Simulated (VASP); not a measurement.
# NdAgO4 (P4/mmm) in VASP: further runs, part 2 of 2

VASP 6.6.1.

### 4 Relaxation of cell and atoms, PBE

INCAR

```
  ALGO = Normal
  EDIFF = 1E-7
  EDIFFG = -0.04
  ENCUT = 600
  GGA = PE
  GGA_COMPAT = F
  IBRION = 2
  ISIF = 3
  ISMEAR = 0
  LASPH = T
  LCHARG = F
  LMAXMIX = 6
  LREAL = F
  LWAVE = F
  NELM = 200
  NELMIN = 4
  NSW = 90
  PREC = Accurate
  SIGMA = 0.1
```

KPOINTS

```
k-points
0
Gamma
  6 6 4
```

POSCAR

```
NdAgO4
1.0
    3.7033918900      0.0000000000      0.0000000000
    0.0000000000      3.7033918900      0.0000000000
    0.0000000000      0.0000000000      5.3151938900
Nd Ag O
1 1 4
Direct
    0.0000000000      0.0000000000      0.0000000000
    0.5000000000      0.5000000000      0.5000000000
    0.5000000000      0.0000000000      0.7338745000
    0.0000000000      0.5000000000      0.2661255000
    0.5000000000      0.0000000000      0.2661255000
    0.0000000000      0.5000000000      0.7338745000
```

Run with:

```sh
> cat potpaw_PBE.64/Nd_3/POTCAR potpaw_PBE.64/Ag/POTCAR potpaw_PBE.64/O/POTCAR > POTCAR
> mpirun -np 1 vasp_std > vasp.out
```

Wall time 10 min (1 thread of Intel Xeon Platinum 8259CL at 2.50GHz (Skylake/Cascade Lake), shared host); peak memory 0.25 GiB.

Results (log left out):

- Free energy: -32.8725 eV
- Relaxed volume: 13.51 Å³/atom
- Relaxed cell: a = 3.903 Å, b = 3.903 Å, c = 5.323 Å, α = 90.00°, β = 90.00°, γ = 90.00°
- Space group after relaxing (to 0.1 Å): P4/mmm (No. 123)
- Energy gained by relaxing: 70.3 meV/atom
- Ionic steps: 10
- Pressure after relaxing: -0.1 GPa
- Largest force after relaxing: 0.021 eV/Å
- Band gap on the k mesh: zero (bands 23 and 24 overlap by 0.57 eV)

Forces on the atoms (eV/Å):
```
Nd   0.000  0.000  0.000
Ag   0.000  0.000  0.000
O    0.000  0.000 -0.021
O    0.000  0.000  0.021
O    0.000  0.000  0.021
O    0.000  0.000 -0.021
```

Stress tensor (GPa, compression positive):
```
-0.02  0.00  0.00
 0.00 -0.02  0.00
 0.00  0.00 -0.24
```

Step by step:
| step | energy change (eV) | largest force (eV/Å) | pressure (GPa) | volume (Å³) |
| --- | --- | --- | --- | --- |
| 1 | 0.0000 | 0.7540 | 17.00 | 72.90 |
| 2 | -0.2051 | 0.3776 | -8.57 | 87.36 |
| 3 | -0.4079 | 0.0190 | -0.18 | 80.80 |
| 4 | -0.4079 | 0.0310 | 0.09 | 80.64 |
| 5 | -0.4117 | 0.0128 | 0.15 | 80.61 |
| 6 | -0.4181 | 0.0385 | 0.37 | 80.52 |
| 7 | -0.4190 | 0.0617 | 0.50 | 80.47 |
| 8 | -0.4205 | 0.0470 | -0.61 | 81.30 |
| 9 | -0.4207 | 0.0505 | -0.33 | 81.09 |
| 10 | -0.4216 | 0.0207 | -0.09 | 81.07 |

Final structure:
```cif
data_structure
_symmetry_space_group_name_H-M 'P 1'
_symmetry_Int_Tables_number 1
_cell_length_a 3.9028
_cell_length_b 3.9028
_cell_length_c 5.3226
_cell_angle_alpha 90.000
_cell_angle_beta 90.000
_cell_angle_gamma 90.000
_cell_volume 81.07
loop_
_atom_site_label
_atom_site_type_symbol
_atom_site_fract_x
_atom_site_fract_y
_atom_site_fract_z
_atom_site_occupancy
Nd1 Nd 0.00000 0.00000 0.00000 1
Ag1 Ag 0.50000 0.50000 0.50000 1
O1 O 0.50000 0.00000 0.73068 1
O2 O 0.00000 0.50000 0.26932 1
O3 O 0.50000 0.00000 0.26932 1
O4 O 0.00000 0.50000 0.73068 1
```

Levels at points of the mesh, in eV from the Fermi level:
| k point | band 19 | band 20 | band 21 | band 22 | band 23 | band 24 | band 25 | band 26 | band 27 |
| --- | --- | --- | --- | --- | --- | --- | --- | --- | --- |
| (0.00, 0.00, 0.00) | -1.02 | -0.45 | -0.45 | -0.12 | 0.18 | 0.64 | 0.64 | 4.26 | 6.13 |
| (0.50, 0.00, 0.00) | -1.95 | -0.52 | -0.48 | -0.35 | -0.32 | 0.45 | 0.47 | 6.40 | 6.46 |
| (0.50, 0.50, 0.00) | -1.25 | -0.78 | -0.23 | 0.04 | 0.08 | 0.08 | 0.76 | 4.67 | 7.15 |
| (0.00, 0.00, 0.50) | -0.89 | -0.89 | -0.44 | -0.44 | 0.02 | 0.45 | 0.45 | 5.70 | 6.51 |
| (0.50, 0.00, 0.50) | -1.49 | -1.16 | -0.94 | -0.64 | -0.59 | -0.27 | 0.03 | 6.65 | 6.89 |
| (0.50, 0.50, 0.50) | -0.90 | -0.58 | -0.34 | -0.20 | -0.15 | -0.15 | 0.87 | 5.36 | 7.58 |

Caveat: spin-orbit coupling is left out, which moves the levels of the heavy elements; the 4f electrons are frozen in the core, so they carry no moment and show no levels; the run has no spin polarisation.

### 5 Single point, PBE, collinear spin

This run uses another cell than the first one, of 13.45 Å³/atom.

INCAR

```
PREC = Accurate
ENCUT = 600
EDIFF = 1E-6
ISMEAR = 0
SIGMA = 0.1
LREAL = False
LASPH = True
NELM = 200
ALGO = Normal
ISIF = 2
LWAVE = False
LCHARG = False
ISPIN = 2
MAGMOM = 0 1 0 0 0 0
LORBIT = 11
LMAXMIX = 6
GGA = PE
NBANDS = 36
GGA_COMPAT = False
```

KPOINTS

```
regular mesh
0
Gamma
  4 4 4
```

POSCAR

```
NdAgO4
1.0
    3.8740199967      0.0000000000      0.0000000000
    0.0000000000      3.8740199967      0.0000000000
    0.0000000000      0.0000000000      5.3770146539
Nd Ag O
1 1 4
Direct
    0.0000000000      0.0000000000      0.0000000000
    0.5000000000      0.5000000000      0.5000000000
    0.5000000000      0.0000000000      0.7299959745
    0.0000000000      0.5000000000      0.2700040255
    0.5000000000      0.0000000000      0.2700040255
    0.0000000000      0.5000000000      0.7299959745
```

Run with:

```sh
> cat potpaw_PBE.64/Nd_3/POTCAR potpaw_PBE.64/Ag/POTCAR potpaw_PBE.64/O/POTCAR > POTCAR
> mpirun -np 1 vasp_std > vasp.out
```

Wall time 3.1 min (1 thread of Intel Xeon Platinum 8259CL at 2.50GHz (Skylake/Cascade Lake), shared host); peak memory 0.31 GiB.

Results (log left out):

| Property | Result |
| --- | --- |
| Free energy | -32.9421 eV |
| Pressure | 1.0 GPa |
| Largest force | 0.063 eV/Å |
| Net moment | 2.13 μB per cell |
| Site moments | Nd -0.01; Ag +0.28; O +0.39 μB |
| Valence electrons inside the program's atomic spheres | Nd 8.80; Ag 9.51; O 4.87 |

Forces in eV/Å, atoms in the order of the input:
```
Nd   0.000  0.000  0.000
Ag   0.000  0.000  0.000
O    0.000  0.000  0.063
O    0.000  0.000 -0.063
O    0.000  0.000 -0.063
O    0.000  0.000  0.063
```

Stress tensor (GPa, compression positive):
```
 1.96  0.00  0.00
 0.00  1.96  0.00
 0.00  0.00 -1.06
```

Levels at points of the mesh, in eV from the Fermi level:
Spin up:
| k point | band 22 | band 23 | band 24 | band 25 | band 26 | band 27 |
| --- | --- | --- | --- | --- | --- | --- |
| (0.00, 0.00, 0.00) | -0.71 | -0.48 | 0.38 | 0.38 | 4.12 | 6.03 |
| (0.50, 0.00, 0.00) | -0.73 | -0.58 | -0.13 | 0.23 | 6.30 | 6.36 |
| (0.50, 0.50, 0.00) | -0.49 | -0.49 | -0.19 | 0.47 | 4.43 | 7.20 |
| (0.00, 0.00, 0.50) | -0.68 | -0.36 | 0.21 | 0.21 | 5.40 | 6.46 |
| (0.50, 0.00, 0.50) | -1.17 | -0.87 | -0.58 | -0.17 | 6.48 | 6.78 |
| (0.50, 0.50, 0.50) | -0.60 | -0.60 | -0.42 | 0.56 | 5.06 | 7.59 |
Spin down:
```csv
k point,band 19,band 20,band 21,band 22,band 23,band 24,band 25,band 26
"(0.00, 0.00, 0.00)",-0.61,-0.18,-0.18,0.26,0.62,1.01,1.01,4.22
"(0.50, 0.00, 0.00)",-1.67,-0.35,-0.31,0.00,0.09,0.83,0.90,6.38
"(0.50, 0.50, 0.00)",-1.15,-0.53,0.18,0.28,0.47,0.47,1.19,4.50
"(0.00, 0.00, 0.50)",-0.57,-0.57,-0.27,-0.27,0.51,0.82,0.82,5.65
"(0.50, 0.00, 0.50)",-1.34,-0.79,-0.70,-0.45,-0.21,0.10,0.35,6.61
"(0.50, 0.50, 0.50)",-0.75,-0.33,0.05,0.08,0.32,0.32,1.29,5.24
```

Caveat: the k points lie up to 0.41 Å⁻¹ apart; the magnetic or orbital state may not be the lowest; spin-orbit coupling is left out, which moves the levels of the heavy elements; the 4f electrons are frozen in the core, so they carry no moment and show no levels. With open d or f shells a metallic result of PBE can be an artefact of self-interaction; +U or a hybrid may open a gap.

### 6 Single point, PBE, collinear spin

INCAR

```
SYSTEM = NdAgO4
PREC     = Accurate       ! precision mode
ENCUT    = 600            ! plane-wave cutoff, eV
EDIFF    = 1E-6           ! SCF threshold, eV
ISMEAR   = 0              ! smearing method
SIGMA    = 0.1            ! smearing width, eV
LREAL    = .False.        ! projectors in reciprocal space
LASPH    = .True.         ! aspherical terms in the spheres
NELM     = 200            ! most SCF steps
ALGO     = Normal         ! electronic algorithm
ISIF     = 2              ! what is computed and relaxed
LWAVE    = .False.        ! write WAVECAR
LCHARG   = .True.         ! write CHGCAR
ISPIN    = 2              ! spin polarisation
MAGMOM   = 0 1 0 0 0 0    ! initial moments
LORBIT   = 11             ! projections on sites
LMAXMIX  = 6              ! l up to which the mixer works
GGA      = PE             ! functional
LELF     = .True.         ! ELF
LVHAR    = .True.       
NBANDS   = 36             ! bands
GGA_COMPAT= .False.
```

KPOINTS

```
Automatic mesh
0
Gamma
  6 6 4
  0 0 0
```

POSCAR

```
NdAgO4
1.0
    3.7033918900      0.0000000000      0.0000000000
    0.0000000000      3.7033918900      0.0000000000
    0.0000000000      0.0000000000      5.3151938900
Nd Ag O
1 1 4
Direct
    0.0000000000      0.0000000000      0.0000000000
    0.5000000000      0.5000000000      0.5000000000
    0.5000000000      0.0000000000      0.7338745000
    0.0000000000      0.5000000000      0.2661255000
    0.5000000000      0.0000000000      0.2661255000
    0.0000000000      0.5000000000      0.7338745000
```

Potentials or basis: VASP PAW PBE potentials, release 64 (Nd_3, Ag, O), 4f in core.

Run with:

```sh
> cat potpaw_PBE.64/Nd_3/POTCAR potpaw_PBE.64/Ag/POTCAR potpaw_PBE.64/O/POTCAR > POTCAR
> mpirun -np 1 vasp_std > vasp.out
```

OUTCAR:

```text
SYSTEM = NdAgO4
   PREC = Accurate
   ENCUT = 600
   EDIFF = 1E-6
   ISMEAR = 0
   LREAL = .False.
   LASPH = .True.
   NELM = 200
   ISIF = 2
   ISPIN = 2
   LORBIT = 11
   GGA = PE

 ion  position               nearest neighbor table
   1  0.000  0.000  0.000-   3 2.33   4 2.33   5 2.33   6 2.33   4 2.33   6 2.33   3 2.33   5 2.33

   2  0.500  0.500  0.500-   3 2.23   4 2.23   5 2.23   6 2.23   3 2.23   5 2.23   4 2.23   6 2.23

   3  0.500  0.000  0.734-   2 2.23   2 2.23   1 2.33   1 2.33
   4  0.000  0.500  0.266-   2 2.23   2 2.23   1 2.33   1 2.33
   5  0.500  0.000  0.266-   2 2.23   2 2.23   1 2.33   1 2.33
   6  0.000  0.500  0.734-   2 2.23   2 2.23   1 2.33   1 2.33

  LATTYP: Found a simple tetragonal cell.
 ALAT       =     3.7033918900
 C/A-ratio  =     1.4352231813

  Lattice vectors:

 A1 = (   3.7033918900,   0.0000000000,   0.0000000000)
 A2 = (   0.0000000000,   3.7033918900,   0.0000000000)
 A3 = (   0.0000000000,   0.0000000000,   5.3151938900)

[... 2045 lines left out ...]
  -------------------------------------------------------------------------------------
  Total        7.9675840      7.9675840      7.2116773      0.0000000      0.0000000      0.0000000
  in kB      175.1131583    175.1131583    158.4996889      0.0000000      0.0000000      0.0000000
  external PRESSURE =     169.5753352 kB  Pullay stress =       0.0000000 kB

 VOLUME and BASIS-vectors are now :
 -----------------------------------------------------------------------------
  energy-cutoff  :      600.00
  volume of cell :       72.90
      direct lattice vectors                 reciprocal lattice vectors
     3.703391890  0.000000000  0.000000000     0.270022733  0.000000000  0.000000000
     0.000000000  3.703391890  0.000000000     0.000000000  0.270022733  0.000000000
     0.000000000  0.000000000  5.315193890     0.000000000  0.000000000  0.188139891

 POSITION                                       TOTAL-FORCE (eV/Angst)
 -----------------------------------------------------------------------------------
      0.00000      0.00000      0.00000        -0.000000      0.000000      0.000000
      1.85170      1.85170      2.65760        -0.000000      0.000000      0.000000
      1.85170      0.00000      3.90069         0.000000     -0.000000     -0.754076
      0.00000      1.85170      1.41451        -0.000000     -0.000000      0.754076
      1.85170      0.00000      1.41451        -0.000000      0.000000      0.754076
      0.00000      1.85170      3.90069        -0.000000      0.000000     -0.754076
 -----------------------------------------------------------------------------------
    total drift:                                0.000000      0.000000      0.000000

  FREE ENERGIE OF THE ION-ELECTRON SYSTEM (eV)
  ---------------------------------------------------
  free  energy   TOTEN  =       -32.4508169981 eV

  energy  without entropy=      -32.4189433908  energy(sigma->0) =      -32.43488019

 total charge

# of ion       s       p       d       tot
------------------------------------------
    1        2.112   5.964   0.945   9.021
    2        0.327   0.396   8.847   9.571
    3        1.593   3.319   0.000   4.913
    4        1.593   3.319   0.000   4.913
    5        1.593   3.319   0.000   4.913
    6        1.593   3.319   0.000   4.913
--------------------------------------------------
tot          8.814  19.637   9.792  38.243

 magnetization (x)

# of ion       s       p       d       tot
------------------------------------------
    1       -0.000   0.000  -0.000  -0.000
    2       -0.000  -0.000   0.000   0.000
    3       -0.000   0.000   0.000   0.000
    4       -0.000   0.000   0.000   0.000
    5       -0.000   0.000   0.000   0.000
    6       -0.000   0.000   0.000   0.000
--------------------------------------------------
tot         -0.000   0.001   0.000   0.001
```

OSZICAR:

```text
N       E                     dE             d eps       ncg     rms          rms(c)
DAV:   1     0.368008553720E+03    0.36801E+03   -0.26343E+04  4320   0.141E+03
DAV:   2    -0.214106892987E+02   -0.38942E+03   -0.36435E+03  4868   0.347E+02
DAV:   3    -0.462099449036E+02   -0.24799E+02   -0.24369E+02  5272   0.881E+01
DAV:   4    -0.469915686665E+02   -0.78162E+00   -0.77863E+00  6332   0.116E+01
[... 29 lines left out ...]
DAV:  34    -0.324508148380E+02   -0.53177E-04   -0.58139E-05  4764   0.391E-02    0.132E-01
DAV:  35    -0.324508170490E+02   -0.22110E-05   -0.53621E-05  5148   0.578E-02    0.291E-02
DAV:  36    -0.324508177516E+02   -0.70265E-06   -0.50838E-05  4896   0.433E-02    0.293E-02
DAV:  37    -0.324508169981E+02    0.75356E-06   -0.44859E-06  4580   0.144E-02
   1 F= -.32450817E+02 E0= -.32434880E+02  d E =-.318736E-01  mag=    -0.0033
```

Run time: 7.9 min. Hardware: 1 thread of Intel Xeon Platinum 8259CL at 2.50GHz (Skylake/Cascade Lake), shared host; peak memory 0.32 GiB.

What came out:

| Property | Result |
| --- | --- |
| Free energy | -32.4508 eV |
| Pressure | 17.0 GPa |
| Largest force | 0.754 eV/Å |
| Band gap on the k mesh | zero (filled and empty bands overlap) |
| Net moment | 0.00 μB per cell |
| Valence electrons inside the program's atomic spheres | Nd 9.02; Ag 9.57; O 4.91 |

Forces on the atoms (eV/Å):
```
Nd   0.000  0.000  0.000
Ag   0.000  0.000  0.000
O    0.000  0.000 -0.754
O    0.000  0.000  0.754
O    0.000  0.000  0.754
O    0.000  0.000 -0.754
```

Levels at points of the mesh, in eV from the Fermi level:
Spin up:
| k point | band 19 | band 20 | band 21 | band 22 | band 23 | band 24 | band 25 | band 26 | band 27 | band 28 |
| --- | --- | --- | --- | --- | --- | --- | --- | --- | --- | --- |
| (0.00, 0.00, 0.00) | -0.98 | -0.53 | -0.40 | -0.40 | -0.15 | 0.72 | 0.72 | 4.33 | 6.84 | 7.34 |
| (0.50, 0.00, 0.00) | -2.13 | -0.86 | -0.50 | -0.49 | -0.15 | 0.35 | 0.50 | 6.83 | 6.95 | 8.15 |
| (0.50, 0.50, 0.00) | -1.35 | -0.72 | -0.23 | -0.12 | -0.12 | 0.08 | 0.86 | 4.39 | 8.03 | 9.91 |
| (0.00, 0.00, 0.50) | -0.92 | -0.92 | -0.47 | -0.47 | 0.18 | 0.52 | 0.52 | 5.66 | 7.30 | 7.37 |
| (0.50, 0.00, 0.50) | -1.73 | -1.23 | -0.86 | -0.74 | -0.68 | -0.28 | -0.02 | 7.09 | 7.40 | 8.49 |
| (0.50, 0.50, 0.50) | -0.85 | -0.55 | -0.34 | -0.13 | -0.04 | -0.04 | 0.97 | 5.22 | 8.46 | 9.29 |
Spin down:
```tsv
k point	band 19	band 20	band 21	band 22	band 23	band 24	band 25	band 26	band 27	band 28
(0.00, 0.00, 0.00)	-0.98	-0.53	-0.40	-0.40	-0.15	0.72	0.72	4.33	6.84	7.34
(0.50, 0.00, 0.00)	-2.13	-0.86	-0.50	-0.49	-0.15	0.35	0.50	6.83	6.95	8.15
(0.50, 0.50, 0.00)	-1.35	-0.72	-0.23	-0.12	-0.12	0.08	0.86	4.39	8.03	9.91
(0.00, 0.00, 0.50)	-0.92	-0.92	-0.47	-0.47	0.18	0.52	0.52	5.66	7.30	7.37
(0.50, 0.00, 0.50)	-1.73	-1.23	-0.86	-0.74	-0.68	-0.28	-0.02	7.09	7.40	8.50
(0.50, 0.50, 0.50)	-0.85	-0.55	-0.34	-0.13	-0.04	-0.04	0.97	5.22	8.46	9.29
```

Caveat: the magnetic or orbital state may not be the lowest; the cell stands under pressure; the moments typed at the start vanished in this run; spin-orbit coupling is left out, which moves the levels of the heavy elements; the 4f electrons are frozen in the core, so they carry no moment and show no levels. With open d or f shells a metallic result of PBE can be an artefact of self-interaction; +U or a hybrid may open a gap.

### 7 The runs side by side

```tsv
task	spin	cell	k mesh	gap on the mesh (eV)	pressure (GPa)	moment (μB)	largest force (eV/Å)
single point	off	a = 3.703, b = 3.703, c = 5.315 Å, 6 atoms, atomic positions A	6 × 6 × 4	none	17.0	-	0.75
single point	off	a = 3.874, b = 3.874, c = 5.377 Å, 6 atoms, atomic positions B	6 × 6 × 4	none	0.1	-	0.01
relaxation of cell and atoms	off	relaxed from a = 3.703, b = 3.703, c = 5.315 Å, 6 atoms, atomic positions A	6 × 6 × 4	none	-0.1	-	0.02
single point	collinear	a = 3.874, b = 3.874, c = 5.377 Å, 6 atoms, atomic positions B	4 × 4 × 4	none	1.0	2.13	0.06
single point	collinear	a = 3.703, b = 3.703, c = 5.315 Å, 6 atoms, atomic positions A	6 × 6 × 4	none	17.0	0.00	0.75
```

Alike in all rows: level PBE; potentials or basis VASP PAW PBE potentials, release 64 (Nd_3, Ag, O), 4f in core; cutoff (eV) 600; smearing gaussian 0.1 eV.

Caveats: some runs use coarse meshes; spin-orbit coupling is left out, which moves the levels of the heavy elements; the 4f electrons are frozen in the core, so they carry no moment and show no levels; the cell stands under pressure (at least some runs); the magnetic or orbital state may not be the lowest (at least some runs); the moments typed at the start vanished in this run (at least some runs).

Total energies depend on the potentials used, so only differences within one code and one set of settings carry meaning.
